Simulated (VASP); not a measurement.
AlAs, 2 atoms in the cell. It takes space group F-43m (No. 216, cubic). Conventional cell: a = 5.470 Å, b = 5.470 Å, c = 5.470 Å, α = 90.00°, β = 90.00°, γ = 90.00°. As (site symmetry -43m) has 4 Al at 2.37 Å within 3.1 Å. Al (site symmetry -43m) has 4 As at 2.37 Å within 3.1 Å. 

```yaml
Program: VASP 6.6.1
Task: single point
Functional: PBEsol
Potentials_or_basis: VASP PAW PBE potentials, release 64 (As, Al)
Cutoff: 500 eV
k_mesh: 8 × 8 × 8
Occupations: fermi-dirac, width 0.05 eV
Spin: no spin polarisation
Dipole_correction: no
Further_INCAR_settings: ALGO = Normal; EDIFF = 1e-06; NBANDS = 11
```

Potentials or basis: VASP PAW PBE potentials, release 64 (As, Al).

Run with:

```console
$ cat potpaw_PBE.64/As/POTCAR potpaw_PBE.64/Al/POTCAR > POTCAR
$ mpirun -np 1 vasp_std > vasp.out
```

Hardware: 1 thread of Intel Xeon 8259CL, with other jobs on the host.

Estimate the wall time of this run.

Wall time 26 s on 1 thread of Intel Xeon 8259CL, with other jobs on the host, peak memory 0.16 GiB. Counts: scf iterations 12, k points 29.
